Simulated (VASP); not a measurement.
# Ru2C (Fd-3m) in VASP: single point with PBE

Aim: the single point of Ru2C with PBE.

Program: VASP 6.6.1. These are calculated values, not measurements. Logs are shortened: lines on timing, memory, paths and dates and some standing lists are left out, and cuts for length are marked.

### Step 1. The cell of the first run

The structure is cubic, space group Fd-3m (No. 227). Conventional cell: a = 8.174 Å, b = 8.174 Å, c = 8.174 Å, α = 90.00°, β = 90.00°, γ = 90.00°. Ru (site symmetry 3m) has 3 C at 2.08 Å and 12 Ru at 2.78 to 3.00 Å within 3.0 Å. Within 2.9 Å of C (site symmetry -3m) lie 6 Ru at 2.08 Å and 6 C at 2.89 Å.

### Step 2. Single point, PBE

File INCAR:

```
SYSTEM = Ru2C
  PREC = Accurate
  ENCUT = 600
  EDIFF = 1E-6
  ISMEAR = 0
  SIGMA = 0.2
  LREAL = .FALSE.
  LASPH = .TRUE.
  NELM = 120
  ALGO = Normal
  ISIF = 2
  LWAVE = .FALSE.
  LCHARG = .TRUE.
  GGA = PE
  LELF = .TRUE.
  LVHAR = .TRUE.
  NBANDS = 76
  GGA_COMPAT = .FALSE.
```

File KPOINTS:

```
regular mesh
0
G
  3 3 3
  0 0 0
```

File POSCAR:

```
Ru2C
1.0
    0.0000000000      4.0871328324      4.0871328324
    4.0871328324      0.0000000000      4.0871328324
    4.0871328324      4.0871328324      0.0000000000
Ru C
8 4
Direct
    0.8891559225      0.3702813592      0.3702813592
    0.3702813592      0.3702813592      0.8891559225
    0.8797186408      0.3608440775      0.8797186408
    0.3702813592      0.8891559225      0.3702813592
    0.3702813592      0.3702813592      0.3702813592
    0.3608440775      0.8797186408      0.8797186408
    0.8797186408      0.8797186408      0.3608440775
    0.8797186408      0.8797186408      0.8797186408
    0.6250000000      0.6250000000      0.1250000000
    0.1250000000      0.6250000000      0.6250000000
    0.6250000000      0.6250000000      0.6250000000
    0.6250000000      0.1250000000      0.6250000000
```

Potentials or basis: VASP PAW PBE potentials, release 64 (Ru_pv, C).

Started as:

```console
> cat potpaw_PBE.64/Ru_pv/POTCAR potpaw_PBE.64/C/POTCAR > POTCAR
> mpirun -np 1 vasp_std > vasp.out
```

OUTCAR:

```text
SYSTEM = Ru2C
   PREC = Accurate
   ENCUT = 600
   EDIFF = 1E-6
   ISMEAR = 0
   LREAL = .FALSE.
   LASPH = .TRUE.
   NELM = 120
   ISIF = 2
   GGA = PE

 ion  position               nearest neighbor table
   1  0.889  0.370  0.370-  11 2.08   9 2.08  12 2.08   2 2.78   4 2.78   5 2.78   7 2.89   3 2.89
                             8 2.89   8 2.89   7 2.89   3 2.89   4 3.00   2 3.00   5 3.00
   2  0.370  0.370  0.889-  11 2.08  10 2.08  12 2.08   1 2.78   4 2.78   5 2.78   3 2.89   6 2.89
                             8 2.89   8 2.89   6 2.89   3 2.89   1 3.00   4 3.00   5 3.00
   3  0.880  0.361  0.880-  11 2.08  10 2.08   9 2.08   6 2.78   7 2.78   8 2.78   1 2.89   2 2.89
                             5 2.89   5 2.89   2 2.89   1 2.89   6 3.00   8 3.00   7 3.00
   4  0.370  0.889  0.370-  11 2.08  10 2.08   9 2.08   1 2.78   2 2.78   5 2.78   7 2.89   6 2.89
                             8 2.89   8 2.89   7 2.89   6 2.89   1 3.00   2 3.00   5 3.00
   5  0.370  0.370  0.370-  10 2.08  12 2.08   9 2.08   1 2.78   2 2.78   4 2.78   3 2.89   7 2.89
                             6 2.89   7 2.89   3 2.89   6 2.89   2 3.00   1 3.00   4 3.00
   6  0.361  0.880  0.880-  11 2.08   9 2.08  12 2.08   3 2.78   7 2.78   8 2.78   4 2.89   2 2.89
                             5 2.89   5 2.89   2 2.89   4 2.89   8 3.00   7 3.00   3 3.00
   7  0.880  0.880  0.361-  11 2.08  10 2.08  12 2.08   3 2.78   6 2.78   8 2.78   1 2.89   4 2.89
                             5 2.89   5 2.89   4 2.89   1 2.89   6 3.00   8 3.00   3 3.00
   8  0.880  0.880  0.880-  10 2.08  12 2.08   9 2.08   3 2.78   6 2.78   7 2.78   1 2.89   4 2.89
                             1 2.89   2 2.89   2 2.89   4 2.89   7 3.00   3 3.00   6 3.00
   9  0.625  0.625  0.125-   5 2.08   8 2.08   4 2.08   1 2.08   6 2.08   3 2.08
  10  0.125  0.625  0.625-   5 2.08   8 2.08   4 2.08   2 2.08   7 2.08   3 2.08
  11  0.625  0.625  0.625-   1 2.08   2 2.08   3 2.08   4 2.08   6 2.08   7 2.08
  12  0.625  0.125  0.625-   5 2.08   8 2.08   1 2.08   6 2.08   7 2.08   2 2.08

  LATTYP: Found a face centered cubic cell.
 ALAT       =     8.1742656648

  Lattice vectors:

 A1 = (   0.0000000000,   4.0871328324,   4.0871328324)
 A2 = (   4.0871328324,   0.0000000000,   4.0871328324)
 A3 = (   4.0871328324,   4.0871328324,   0.0000000000)

Analysis of symmetry for initial positions (statically):
=====================================================================
 Subroutine PRICEL returns:
 Original cell was already a primitive cell.

 Routine SETGRP: Setting up the symmetry group for a
 face centered cubic supercell.

 Subroutine GETGRP returns: Found 48 space group operations
 (whereof 24 operations were pure point group operations)
 out of a pool of 48 trial point group operations.

The static configuration has the point symmetry T_d .
 The point group associated with its full space group is O_h .

Analysis of symmetry for dynamics (positions and initial velocities):
=====================================================================
 Subroutine PRICEL returns:
 Original cell was already a primitive cell.

 Routine SETGRP: Setting up the symmetry group for a
 face centered cubic supercell.

 Subroutine GETGRP returns: Found 48 space group operations
 (whereof 24 operations were pure point group operations)
 out of a pool of 48 trial point group operations.

The dynamic configuration has the point symmetry T_d .
 The point group associated with its full space group is O_h .

 Subroutine INISYM returns: Found 48 space group operations
 (whereof 24 operations are pure point group operations),
 and found     1 'primitive' translations

----------------------------------------------------------------------------------------

                                     Primitive cell

  volume of cell :     136.5483

  direct lattice vectors                    reciprocal lattice vectors
     0.000000000  4.087132832  4.087132832    -0.122335148  0.122335148  0.122335148
     4.087132832  0.000000000  4.087132832     0.122335148 -0.122335148  0.122335148
     4.087132832  4.087132832  0.000000000     0.122335148  0.122335148 -0.122335148

  length of vectors
     5.780078683  5.780078683  5.780078683     0.211890692  0.211890692  0.211890692

  position of ions in fractional coordinates (direct lattice)
     0.889155923  0.370281359  0.370281359
     0.370281359  0.370281359  0.889155923
     0.879718641  0.360844077  0.879718641
     0.370281359  0.889155923  0.370281359
     0.370281359  0.370281359  0.370281359
     0.360844077  0.879718641  0.879718641
     0.879718641  0.879718641  0.360844077
     0.879718641  0.879718641  0.879718641
     0.625000000  0.625000000  0.125000000
     0.125000000  0.625000000  0.625000000
     0.625000000  0.625000000  0.625000000
     0.625000000  0.125000000  0.625000000

  ion indices of the primitive-cell ions
   primitive index   ion index
[... 27 lines left out ...]

  Length of vectors
     0.070630231  0.070630231  0.070630231

  Shift w.r.t. Gamma in fractional coordinates (k-lattice)
     0.000000000  0.000000000  0.000000000

 Subroutine IBZKPT returns following result:
 ===========================================

 Found      4 irreducible k-points:

 Following reciprocal coordinates:
            Coordinates               Weight
  0.000000  0.000000  0.000000      1.000000
  0.333333  0.000000  0.000000      8.000000
  0.333333  0.333333  0.000000      6.000000
 -0.333333  0.333333  0.000000     12.000000
   k-points           NKPTS =      4   k-points in BZ     NKDIM =      4   number of bands    NBANDS=     76
   number of dos      NEDOS =    301   number of ions     NIONS =     12
   total plane-waves  NPLWV = 110592
   dimension x,y,z NGX =    48 NGY =   48 NGZ =   48
   dimension x,y,z NGXF=    96 NGYF=   96 NGZF=   96
   ions per type =               8   4
   NGX,Y,Z   is equivalent  to a cutoff of  13.81, 13.81, 13.81 a.u.
   NGXF,Y,Z  is equivalent  to a cutoff of  27.61, 27.61, 27.61 a.u.
 SYSTEM =  Ru2C
   PREC   = accura    normal or accurate (medium, high low for compatibility)
   ISTART =      0    job   : 0-new  1-cont  2-samecut
   ICHARG =      2    charge: 1-file 2-atom 10-const
   ISPIN  =      1    spin polarized calculation?
   LNONCOLLINEAR =      F non collinear calculations
   LSORBIT =      F    spin-orbit coupling
   LASPH  =      T    aspherical Exc in radial PAW
   ENCUT  =  600.0 eV  44.10 Ry    6.64 a.u.  11.54 11.54 11.54*2*pi/ulx,y,z
   NELM   =    120;   NELMIN=  2; NELMDL= -5     # of ELM steps
   EDIFF  = 0.1E-05   stopping-criterion for ELM
   LREAL  =      F    real-space projection
   EDIFFG = 0.1E-04   stopping-criterion for IOM
   NSW    =      0    number of steps for IOM
   IBRION =     -1    ionic relax: 0-MD 1-quasi-New 2-CG
   NFREE  =      0    steps in history (QN), initial steepest desc. (CG)
   ISIF   =      2    stress and relaxation
   ISYM   =      2    0-nonsym 1-usesym 2-fastsym
   POTIM  = 0.5000    time-step for ionic-motion
   TEBEG  =    0.0;   TEEND  =   0.0 temperature during run
   PSTRESS=    0.0 pullay stress
   NELECT =     128.0000    total number of electrons
   NUPDOWN=      -1.0000    fix difference up-down
   EMIN   =  10.00;   EMAX   =-10.00  energy-range for DOS
   EFERMI =   0.00;   METHOD = LEGACY
   ISMEAR =     0;   SIGMA  =   0.20  broadening in eV -4-tet -1-fermi 0-gaus
   EFERMI_NEDOS =   21; number of points for ismear=-14 and -15
   IALGO  =     38    algorithm
   IMIX   =      4    mixing-type and parameters
     AMIX     =   0.40;   BMIX     =  1.00
     AMIX_MAG =   1.60;   BMIX_MAG =  1.00
  volume/ion in A,a.u.               =      11.38        76.79
  Fermi-wavevector in a.u.,A,eV,Ry     =   1.602198  3.027714 34.926660  2.567037
  Thomas-Fermi vector in A             =   2.699056
   LORBIT       =      0    0 simple, 1 ext, 2 COOP (PROOUT), +10 PAW based schemes
   GGA     = PE    functional components
   LHFCALC =     F    Hartree Fock is set to
   AEXX    =    0.0000 exact exchange contribution
   IVDW    =     0    specifies the selected vdW correction
   LEPSILON=     F    determine dielectric tensor
   LRPA    =     F    only Hartree local field effects (RPA)
 non-spin polarized calculation
 Gauss-broadening in eV      SIGMA  =   0.20
  energy-cutoff  :      600.00
  volume of cell :      136.55
 maximum number of plane-waves:      4576
 NGX is ok and might be reduce to    48

 number of electron     127.9999985 magnetization

 Free energy of the ion-electron system (eV)
  ---------------------------------------------------
  ext. energy  EPLUGINS =         0.00000000
  ---------------------------------------------------
  free energy    TOTEN  =      -105.66379084 eV

  energy without entropy =     -105.44272977  energy(sigma->0) =     -105.55326031

 E-fermi :  12.0465     XC(G=0): -13.7362

 val. band max:       11.9995350336   @ k =  -0.3333   0.3333   0.0000
 cond. band min:      12.2370022620   @ k =  -0.3333   0.3333   0.0000
 fundamental gap:      0.2374672283
 Fermi energy:        12.0465126034

 k-point     1 :       0.0000    0.0000    0.0000
  band No.  band energies     occupation
      1     -31.4917      2.00000
      2     -31.4657      2.00000
      3     -31.4657      2.00000
      4     -31.4657      2.00000
      5     -31.4470      2.00000
      6     -31.4207      2.00000
[... 305 lines left out ...]
     75      15.2499      0.00000
     76      15.4167      0.00000

------------------------ aborting loop because EDIFF is reached ----------------------------------------

  FORCE on cell =-STRESS in cart. coord.  units (eV):
  Direction    XX          YY          ZZ          XY          YZ          ZX
  --------------------------------------------------------------------------------------
  -------------------------------------------------------------------------------------
  Total       -0.3433083     -0.3433083     -0.3433083      0.0000000      0.0000000     -0.0000000
  in kB       -4.0281778     -4.0281778     -4.0281778      0.0000000      0.0000000     -0.0000000
  external PRESSURE =      -4.0281778 kB  Pullay stress =       0.0000000 kB

 VOLUME and BASIS-vectors are now :
 -----------------------------------------------------------------------------
  energy-cutoff  :      600.00
  volume of cell :      136.55
      direct lattice vectors                 reciprocal lattice vectors
     0.000000000  4.087132832  4.087132832    -0.122335148  0.122335148  0.122335148
     4.087132832  0.000000000  4.087132832     0.122335148 -0.122335148  0.122335148
     4.087132832  4.087132832  0.000000000     0.122335148  0.122335148 -0.122335148

 POSITION                                       TOTAL-FORCE (eV/Angst)
 -----------------------------------------------------------------------------------
      3.02678      5.14749      5.14749        -0.001842      0.001842      0.001842
      5.14749      5.14749      3.02678         0.001842      0.001842     -0.001842
      5.07034      7.19105      5.07034        -0.001842      0.001842     -0.001842
      5.14749      3.02678      5.14749         0.001842     -0.001842      0.001842
      3.02678      3.02678      3.02678        -0.001842     -0.001842     -0.001842
      7.19105      5.07034      5.07034         0.001842     -0.001842     -0.001842
      5.07034      5.07034      7.19105        -0.001842     -0.001842      0.001842
      7.19105      7.19105      7.19105         0.001842      0.001842      0.001842
      3.06535      3.06535      5.10892        -0.000000     -0.000000     -0.000000
      5.10892      3.06535      3.06535        -0.000000     -0.000000     -0.000000
      5.10892      5.10892      5.10892        -0.000000     -0.000000     -0.000000
      3.06535      5.10892      3.06535        -0.000000     -0.000000     -0.000000
 -----------------------------------------------------------------------------------
    total drift:                                0.000000      0.000000     -0.000000

  FREE ENERGIE OF THE ION-ELECTRON SYSTEM (eV)
  ---------------------------------------------------
  free  energy   TOTEN  =      -105.6637908429 eV

  energy  without entropy=     -105.4427297745  energy(sigma->0) =     -105.55326031
```

It took 2.3 min on 1 thread of Intel Xeon (Emerald Rapids), shared host; peak memory 0.32 GiB.

Results:

```yaml
Free_energy: -105.6638 eV
Pressure: -0.4 GPa
Largest_force: 0.003 eV/Å
Band_gap_on_the_k_mesh: zero (bands 64 and 65 overlap by 0.39 eV)
```

Forces in eV/Å, atoms in the order of the input:
```
Ru  -0.002  0.002  0.002
Ru   0.002  0.002 -0.002
Ru  -0.002  0.002 -0.002
Ru   0.002 -0.002  0.002
Ru  -0.002 -0.002 -0.002
Ru   0.002 -0.002 -0.002
Ru  -0.002 -0.002  0.002
Ru   0.002  0.002  0.002
C    0.000  0.000  0.000
C    0.000  0.000  0.000
C    0.000  0.000  0.000
C    0.000  0.000  0.000
```

Caveat: the k points lie up to 0.44 Å⁻¹ apart.

The gap in the log of VASP goes by the Fermi energy; the results here count the filled bands.